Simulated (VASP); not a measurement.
# H11C2NO4 in VASP: single point with PBE+D3(BJ)

Aim: the single point of H11C2NO4 with PBE+D3(BJ).

All numbers are computed with VASP 6.6.1; they aren't measurements. Logs are shortened: lines on timing, memory, paths and dates and some standing lists are left out, and cuts for length are marked.

## (1) The cell of the first run

The cell holds a disordered packing, 18 atoms: a = 5.915 Å, b = 5.915 Å, c = 5.915 Å, α = 90.00°, β = 90.00°, γ = 90.00°.

## (2) Single point, PBE+D3(BJ)

INCAR

```
SYSTEM = H11C2NO4
PREC     = Accurate       ! precision mode
ENCUT    = 520            ! plane-wave cutoff, eV
EDIFF    = 1E-6           ! SCF threshold, eV
ISMEAR   = -1             ! smearing method
SIGMA    = 0.02           ! smearing width, eV
LREAL    = .FALSE.        ! projectors in reciprocal space
LASPH    = .TRUE.         ! aspherical terms in the spheres
NELM     = 120            ! most SCF steps
ALGO     = Normal         ! electronic algorithm
ISIF     = 2              ! what is computed and relaxed
LWAVE    = .FALSE.        ! write WAVECAR
LCHARG   = .FALSE.        ! write CHGCAR
GGA      = PE             ! functional
IVDW     = 12             ! dispersion correction
NBANDS   = 39             ! bands
GGA_COMPAT= .FALSE.
```

KPOINTS

```
regular mesh
0
G
  1 1 1
  0 0 0
```

POSCAR

```
H11C2NO4
1.0
    5.9154820000      0.0000000000      0.0000000000
    0.0000000000      5.9154820000      0.0000000000
    0.0000000000      0.0000000000      5.9154820000
O H C N
4 11 2 1
Direct
    0.6932486651      0.4167369624      0.9103738292
    0.0534191466      0.9684586987      0.8484008573
    0.6924710446      0.2486526035      0.4075407549
    0.0596739201      0.3654478198      0.1514669472
    0.6183097168      0.3955552565      1.0519345676
    0.6254773491      0.5450443430      0.8329160667
    0.0839322983      0.8342008310      0.9399572173
   -0.1084611533      0.9634886895      0.8090634035
    0.8468794259      0.2743986035      0.3606806681
    0.6997570105      0.2921317316      0.5627943758
   -0.0722510862      0.4057995612      0.0415350769
    0.0920973135      0.2310716185      0.0566648669
    0.2682452588      0.6252406820      0.3032888951
    0.2440544997      0.9162397925      0.2763933691
    0.4962740145      0.8080322111      0.1749477050
    0.3646025801      0.7902314638      0.3112341480
    0.4924535313      0.8035186313      0.5143452385
    0.6021149249      0.7933926601      0.6760564904
```

Potentials or basis: VASP PAW PBE potentials, release 64 (O, H, C, N).

On the command line:

```console
cat potpaw_PBE.64/O/POTCAR potpaw_PBE.64/H/POTCAR potpaw_PBE.64/C/POTCAR potpaw_PBE.64/N/POTCAR > POTCAR
mpirun -np 1 vasp_gam > vasp.out
```

OUTCAR:

```text
SYSTEM = H11C2NO4
   PREC = Accurate
   ENCUT = 520
   EDIFF = 1E-6
   ISMEAR = -1
   LREAL = .FALSE.
   LASPH = .TRUE.
   NELM = 120
   ISIF = 2
   GGA = PE
   IVDW = 12
 IVDW          = 12

 ion  position               nearest neighbor table
   1  0.693  0.417  0.910-   5 0.96   6 0.97
   2  0.053  0.968  0.848-   7 0.98   8 0.99
   3  0.692  0.249  0.408-  10 0.95   9 0.97
   4  0.060  0.365  0.151-  12 0.99  11 1.04
   5  0.618  0.396  0.052-   1 0.96
   6  0.625  0.545  0.833-   1 0.97
   7  0.084  0.834  0.940-   2 0.98
   8  0.892  0.963  0.809-   2 0.99
   9  0.847  0.274  0.361-   3 0.97
  10  0.700  0.292  0.563-   3 0.95
  11  0.928  0.406  0.042-   4 1.04
  12  0.092  0.231  0.057-   4 0.99
  13  0.268  0.625  0.303-  16 1.13
  14  0.244  0.916  0.276-  16 1.05
  15  0.496  0.808  0.175-  16 1.13
  16  0.365  0.790  0.311-  14 1.05  15 1.13  13 1.13  17 1.42
  17  0.492  0.804  0.514-  18 1.16  16 1.42
  18  0.602  0.793  0.676-  17 1.16

  LATTYP: Found a simple cubic cell.
 ALAT       =     5.9154820000

  Lattice vectors:

 A1 = (   5.9154820000,   0.0000000000,   0.0000000000)
 A2 = (   0.0000000000,   5.9154820000,   0.0000000000)
 A3 = (   0.0000000000,   0.0000000000,   5.9154820000)

Analysis of symmetry for initial positions (statically):
=====================================================================
 Subroutine PRICEL returns:
 Original cell was already a primitive cell.

 Routine SETGRP: Setting up the symmetry group for a
 simple cubic supercell.

 Subroutine GETGRP returns: Found  1 space group operations
 (whereof  1 operations were pure point group operations)
 out of a pool of 48 trial point group operations.

The static configuration has the point symmetry C_1 .

Analysis of symmetry for dynamics (positions and initial velocities):
=====================================================================
 Subroutine PRICEL returns:
 Original cell was already a primitive cell.

 Routine SETGRP: Setting up the symmetry group for a
 simple cubic supercell.

 Subroutine GETGRP returns: Found  1 space group operations
 (whereof  1 operations were pure point group operations)
 out of a pool of 48 trial point group operations.

The dynamic configuration has the point symmetry C_1 .

 Subroutine INISYM returns: Found  1 space group operations
 (whereof  1 operations are pure point group operations),
 and found     1 'primitive' translations

----------------------------------------------------------------------------------------

                                     Primitive cell

  volume of cell :     207.0000

  direct lattice vectors                    reciprocal lattice vectors
     5.915482000  0.000000000  0.000000000     0.169047932  0.000000000  0.000000000
     0.000000000  5.915482000  0.000000000     0.000000000  0.169047932  0.000000000
     0.000000000  0.000000000  5.915482000     0.000000000  0.000000000  0.169047932

  length of vectors
     5.915482000  5.915482000  5.915482000     0.169047932  0.169047932  0.169047932

  position of ions in fractional coordinates (direct lattice)
     0.693248665  0.416736962  0.910373829
     0.053419147  0.968458699  0.848400857
     0.692471045  0.248652603  0.407540755
     0.059673920  0.365447820  0.151466947
     0.618309717  0.395555257  0.051934568
     0.625477349  0.545044343  0.832916067
[... 10 lines left out ...]
     0.492453531  0.803518631  0.514345238
     0.602114925  0.793392660  0.676056490

  ion indices of the primitive-cell ions
   primitive index   ion index
                 1           1
                 2           2
                 3           3
                 4           4
                 5           5
                 6           6
[... 10 lines left out ...]
                17          17
                18          18

----------------------------------------------------------------------------------------

 KPOINTS: regular mesh

Automatic generation of k-mesh.
 Grid dimensions read from file:
 generate k-points for:    1    1    1

 Generating k-lattice:

  Cartesian coordinates                     Fractional coordinates (reciprocal lattice)
     0.169047932  0.000000000  0.000000000     1.000000000  0.000000000  0.000000000
     0.000000000  0.169047932  0.000000000     0.000000000  1.000000000  0.000000000
     0.000000000  0.000000000  0.169047932     0.000000000  0.000000000  1.000000000

  Length of vectors
     0.169047932  0.169047932  0.169047932

  Shift w.r.t. Gamma in fractional coordinates (k-lattice)
     0.000000000  0.000000000  0.000000000

 Subroutine IBZKPT returns following result:
 ===========================================

 Found      1 irreducible k-points:

 Following reciprocal coordinates:
            Coordinates               Weight
  0.000000  0.000000  0.000000      1.000000
   k-points           NKPTS =      1   k-points in BZ     NKDIM =      1   number of bands    NBANDS=     39
   number of dos      NEDOS =    301   number of ions     NIONS =     18
   total plane-waves  NPLWV = 110592
   dimension x,y,z NGX =    48 NGY =   48 NGZ =   48
   dimension x,y,z NGXF=    96 NGYF=   96 NGZF=   96
   ions per type =               4  11   2   1
   NGX,Y,Z   is equivalent  to a cutoff of  13.49, 13.49, 13.49 a.u.
   NGXF,Y,Z  is equivalent  to a cutoff of  26.98, 26.98, 26.98 a.u.
 SYSTEM =  H11C2NO4
   PREC   = accura    normal or accurate (medium, high low for compatibility)
   ISTART =      0    job   : 0-new  1-cont  2-samecut
   ICHARG =      2    charge: 1-file 2-atom 10-const
   ISPIN  =      1    spin polarized calculation?
   LNONCOLLINEAR =      F non collinear calculations
   LSORBIT =      F    spin-orbit coupling
   LASPH  =      T    aspherical Exc in radial PAW
   ENCUT  =  520.0 eV  38.22 Ry    6.18 a.u.  11.00 11.00 11.00*2*pi/ulx,y,z
   NELM   =    120;   NELMIN=  2; NELMDL= -5     # of ELM steps
   EDIFF  = 0.1E-05   stopping-criterion for ELM
   LREAL  =      F    real-space projection
   EDIFFG = 0.1E-04   stopping-criterion for IOM
   NSW    =      0    number of steps for IOM
   IBRION =     -1    ionic relax: 0-MD 1-quasi-New 2-CG
   NFREE  =      0    steps in history (QN), initial steepest desc. (CG)
   ISIF   =      2    stress and relaxation
   ISYM   =      2    0-nonsym 1-usesym 2-fastsym
   POTIM  = 0.5000    time-step for ionic-motion
   TEBEG  =    0.0;   TEEND  =   0.0 temperature during run
   PSTRESS=    0.0 pullay stress
   NELECT =      48.0000    total number of electrons
   NUPDOWN=      -1.0000    fix difference up-down
   EMIN   =  10.00;   EMAX   =-10.00  energy-range for DOS
   EFERMI =   0.00;   METHOD = LEGACY
   ISMEAR =    -1;   SIGMA  =   0.02  broadening in eV -4-tet -1-fermi 0-gaus
   EFERMI_NEDOS =   21; number of points for ismear=-14 and -15
   IALGO  =     38    algorithm
   IMIX   =      4    mixing-type and parameters
     AMIX     =   0.40;   BMIX     =  1.00
     AMIX_MAG =   1.60;   BMIX_MAG =  1.00
  volume/ion in A,a.u.               =      11.50        77.61
  Fermi-wavevector in a.u.,A,eV,Ry     =   1.005769  1.900629 13.763275  1.011572
  Thomas-Fermi vector in A             =   2.138470
   LORBIT       =      0    0 simple, 1 ext, 2 COOP (PROOUT), +10 PAW based schemes
   GGA     = PE    functional components
   LHFCALC =     F    Hartree Fock is set to
   AEXX    =    0.0000 exact exchange contribution
   IVDW    =    12    specifies the selected vdW correction
   LEPSILON=     F    determine dielectric tensor
   LRPA    =     F    only Hartree local field effects (RPA)
 non-spin polarized calculation
  energy-cutoff  :      520.00
  volume of cell :      207.00
 maximum number of plane-waves:      2749
 NGX is ok and might be reduce to    42

 number of electron      48.0000002 magnetization

 Free energy of the ion-electron system (eV)
  ---------------------------------------------------
  ext. energy  EPLUGINS =         0.00000000
  ---------------------------------------------------
  free energy    TOTEN  =       -94.74163695 eV

  energy without entropy =      -94.74163695  energy(sigma->0) =      -94.74163695

 E-fermi :  -3.0844     XC(G=0):  -6.5485

 val. band max:       -3.6003979157   @ k =   0.0000   0.0000   0.0000
 cond. band min:       1.3619400837   @ k =   0.0000   0.0000   0.0000
 fundamental gap:      4.9623379994
 Fermi energy:        -3.0844148084

 k-point     1 :       0.0000    0.0000    0.0000
  band No.  band energies     occupation
      1     -22.8098      2.00000
      2     -22.1597      2.00000
      3     -21.7787      2.00000
      4     -21.3429      2.00000
      5     -20.0406      2.00000
      6     -16.2218      2.00000
[... 28 lines left out ...]
     35       7.1743      0.00000
     36       7.5983      0.00000
 [bands above 36 left out]

------------------------ aborting loop because EDIFF is reached ----------------------------------------

 Edisp (eV)   -0.65975

 E8    (eV) :    -0.1431

  FORCE on cell =-STRESS in cart. coord.  units (eV):
  Direction    XX          YY          ZZ          XY          YZ          ZX
  --------------------------------------------------------------------------------------
  -------------------------------------------------------------------------------------
  Total       1.10850     1.36524     1.08150    -2.16532    -0.60006    -0.73723
  in kB       8.57977    10.56696     8.37082   -16.75952    -4.64447    -5.70617
  external pressure =        9.17 kB  Pullay stress =        0.00 kB

 VOLUME and BASIS-vectors are now :
 -----------------------------------------------------------------------------
  energy-cutoff  :      520.00
  volume of cell :      207.00
      direct lattice vectors                 reciprocal lattice vectors
     5.915482000  0.000000000  0.000000000     0.169047932  0.000000000  0.000000000
     0.000000000  5.915482000  0.000000000     0.000000000  0.169047932  0.000000000
     0.000000000  0.000000000  5.915482000     0.000000000  0.000000000  0.169047932

 POSITION                                       TOTAL-FORCE (eV/Angst)
 -----------------------------------------------------------------------------------
      4.10090      2.46520      5.38530         0.558502     -0.652652     -0.520812
      0.31600      5.72890      5.01870        -0.029911      0.149280      0.205324
      4.09630      1.47090      2.41080        -0.565227     -0.283674     -0.497107
      0.35300      2.16180      0.89600        -0.948569     -0.294589     -1.585027
      3.65760      2.33990      0.30722        -0.794956     -0.218922      0.813301
      3.70000      3.22420      4.92710        -0.042880      0.768961     -0.140858
[... 10 lines left out ...]
      2.91310      4.75320      3.04260        -0.864015      0.105985     -0.080772
      3.56180      4.69330      3.99920         0.463515      0.218355      0.747684
 -----------------------------------------------------------------------------------
    total drift:                                0.000093     -0.000041      0.001149

  FREE ENERGIE OF THE ION-ELECTRON SYSTEM (eV)
  ---------------------------------------------------
  free  energy   TOTEN  =       -95.4013891769 eV

  energy  without entropy=      -95.4013891769  energy(sigma->0) =      -95.40138918
```

Wall time 24 s (1 thread of Intel Xeon 8481C, shared host); peak memory 0.33 GiB.

Results:

```yaml
Free_energy: -95.4014 eV
Pressure: 0.9 GPa
Largest_force: 2.047 eV/Å
Dispersion_energy_per_atom: -0.037 eV
```

Forces on the atoms (eV/Å):
```
O    0.559 -0.653 -0.521
O   -0.030  0.149  0.205
O   -0.565 -0.284 -0.497
O   -0.949 -0.295 -1.585
H   -0.795 -0.219  0.813
H   -0.043  0.769 -0.141
H   -0.266  0.096 -0.337
H    0.289 -0.316  0.095
H    0.905  0.109 -0.779
H   -0.403  0.096  1.095
H    0.788  0.515  1.090
H    0.658 -0.262  0.464
H    0.769  0.480 -0.149
H   -0.880  1.528  0.329
H   -0.602 -0.398  0.004
C    0.966 -1.641 -0.753
C   -0.864  0.106 -0.081
N    0.464  0.218  0.748
```

Levels at points of the mesh, in eV from the Fermi level:
```
           k point  band 22  band 23  band 24  band 25  band 26  band 27
(0.00, 0.00, 0.00)    -1.22    -0.70    -0.52     4.45     5.28     5.82
```

Caveat: the k points lie up to 1.06 Å⁻¹ apart, too coarse for converged energies, forces and pressures.
